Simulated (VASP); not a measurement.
Here is a VASP 6.6.1 calculation.

Contents of POSCAR:

```
AgSn
1.0
    0.0000000000      2.9574910000      2.9574910000
    2.9574910000      0.0000000000      2.9574910000
    2.9574910000      2.9574910000      0.0000000000
Ag Sn
1 1
Direct
    0.0000000000      0.0000000000      0.0000000000
    0.5000000000      0.5000000000      0.5000000000
```

The input INCAR.step1:

```
SYSTEM = AgSn
ALGO     = Normal         ! electronic algorithm
EDIFF    = 1E-5           ! SCF threshold, eV
ENCUT    = 550            ! plane-wave cutoff, eV
GGA      = PE             ! functional
GGA_COMPAT= .FALSE.      
ISMEAR   = -1             ! smearing method
LASPH    = .TRUE.         ! aspherical terms in the spheres
LCHARG   = .FALSE.        ! write CHGCAR
LREAL    = .FALSE.        ! projectors in reciprocal space
LWAVE    = .TRUE.         ! write WAVECAR
NBANDS   = 20             ! bands
NELM     = 120            ! most SCF steps
PREC     = Accurate       ! precision mode
SIGMA    = 0.1            ! smearing width, eV
```

The input INCAR.step2:

```
SYSTEM = AgSn
ALGO     = Normal         ! electronic algorithm
EDIFF    = 1E-6           ! SCF threshold, eV
ENCUT    = 550            ! plane-wave cutoff, eV
GGA_COMPAT= .FALSE.      
ISIF     = 2              ! what is computed and relaxed
ISMEAR   = -1             ! smearing method
ISTART   = 1            
LASPH    = .TRUE.         ! aspherical terms in the spheres
LCHARG   = .FALSE.        ! write CHGCAR
LMIXTAU  = .TRUE.       
LREAL    = .FALSE.        ! projectors in reciprocal space
LWAVE    = .FALSE.        ! write WAVECAR
METAGGA  = R2SCAN         ! meta-GGA
NBANDS   = 20             ! bands
NELM     = 120            ! most SCF steps
PREC     = Accurate       ! precision mode
SIGMA    = 0.1            ! smearing width, eV
```

File KPOINTS:

```
k-points
0
G
  5 5 5
  0 0 0
```

Potentials or basis: VASP PAW PBE potentials, release 64 (Ag, Sn_d).

Run with:

```sh
$ cat potpaw_PBE.64/Ag/POTCAR potpaw_PBE.64/Sn_d/POTCAR > POTCAR
$ cp INCAR.step1 INCAR
$ mpirun -np 1 vasp_std > vasp.out
$ cp INCAR.step2 INCAR
$ mpirun -np 1 vasp_std > vasp.out
```

Question: Estimate the band gap on the k mesh.

Answer: Zero (an odd number of electrons rules out a gap without spin polarisation).

Question: Predict the pressure.

Answer: -4.6 GPa.

Caveat: the k points lie up to 0.37 Å⁻¹ apart, too coarse for converged energies and pressures of a metal; the PAW data sets were made with another functional, which shifts forces and pressure a little; spin-orbit coupling is left out, which moves the levels of the heavy elements.

The r2SCAN single point behind this (2 atoms in its input) took 50 s of wall time on one MPI rank of Intel Xeon 8481C. The host was shared with other jobs, which can slow a run.
